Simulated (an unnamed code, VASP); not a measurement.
KBr in VASP and in the unnamed code

File INCAR:

```
SYSTEM = KBr
PREC = Accurate
ENCUT = 600
EDIFF = 1E-6
ISMEAR = 0
SIGMA = 0.02
LREAL = .FALSE.
LASPH = .TRUE.
NELM = 80
ALGO = Normal
ISIF = 3
LWAVE = .FALSE.
LCHARG = .FALSE.
GGA = PE
IBRION = 2
NSW = 100
EDIFFG = -0.01
```

File KPOINTS:

```
Automatic mesh
0
G
  6 6 4
  0 0 0
```

POSCAR

```
KBr
1.0
    7.9238805148      0.0000000000      0.0000000000
   -3.9619402574      6.8622818224      0.0000000000
    0.0000000000      0.0000000000      6.0394323874
K Br
1 1
Direct
    0.0000000000      0.0000000000      0.5000000000
    0.0000000000      0.0000000000      0.0000000000
```

Input for the unnamed code:

```yaml
crystal:
  lattice:
    - [7.9238805148, 0.0, 0.0]
    - [-3.9619402574, 6.8622818224, 0.0]
    - [0.0, 0.0, 6.0394323874]
  atoms:
    - { symbol: K, position: [0.0, 0.0, 0.5] }
    - { symbol: Br, position: [0.0, 0.0, 0.0] }
basis:
  ecutwfc: 420
kpoints:
  mp_grid: { grid: [6, 6, 4] }
hamiltonian:
  xc: pbe
scf:
  occupations: { method: gaussian, width: 0.02 }
output:
  forces: true
  stress: true
  eigenvalues: true
  write_density: true
  write_potential: true
  elf: true
  volumetric_format: npy
relax:
  adjacent_minimum: "off"
  f_tol: 0.01
  max_steps: 80
  cell: { stress_tol: 0.05 }
```

Alike in both runs: task relaxation of cell and atoms; functional PBE; k mesh 6 × 6 × 4; occupations gaussian, width 0.02 eV; no spin polarisation.

```csv
,VASP,unnamed code
version,VASP 6.6.1,unnamed code
potentials or method,"VASP PAW PBE potentials, release 64 (K_sv, Br), cutoff 600 eV","scalar-relativistic, plane waves, PAW"
valence electrons in the cell,16,16
```

```tsv
	VASP	unnamed code	unnamed code less VASP
gap on the k mesh at the Fermi level, each at its own relaxed structure (eV)	4.07	3.83	-0.237
relaxed volume (Å³/atom)	230.51	164.20	-66.312
relaxed length of the cell vector where the two differ most in proportion (Å)	9.380	7.924	-1.4563
```

One of these differences is far larger than is usual between the two programs; its cause wasn't traced. The unnamed code's warnings: xc potential rough in thin density.

Noted on VASP's run: the volume moved by over 15 %.

Run times:

|  | VASP | unnamed code |
| --- | --- | --- |
| wall time | not given | 13 s |
| run on | 1 core | 1 thread |
| processor | Intel Xeon Platinum 8488C (Sapphire Rapids) | Arm Neoverse V1 |
| launch command | `mpirun -np 1 vasp_std > vasp.out` | `dft run input.yaml --threads 1 --pin off --max-ram 2560MiB --backend cpu --events-out ev --progress --plain --runs-dir out` |

Each run was timed once on a host shared with other jobs, which can slow it. The unnamed code's time covers its whole relaxation, of 2 steps. The unnamed code was a development build. These times show the scale of the cost.
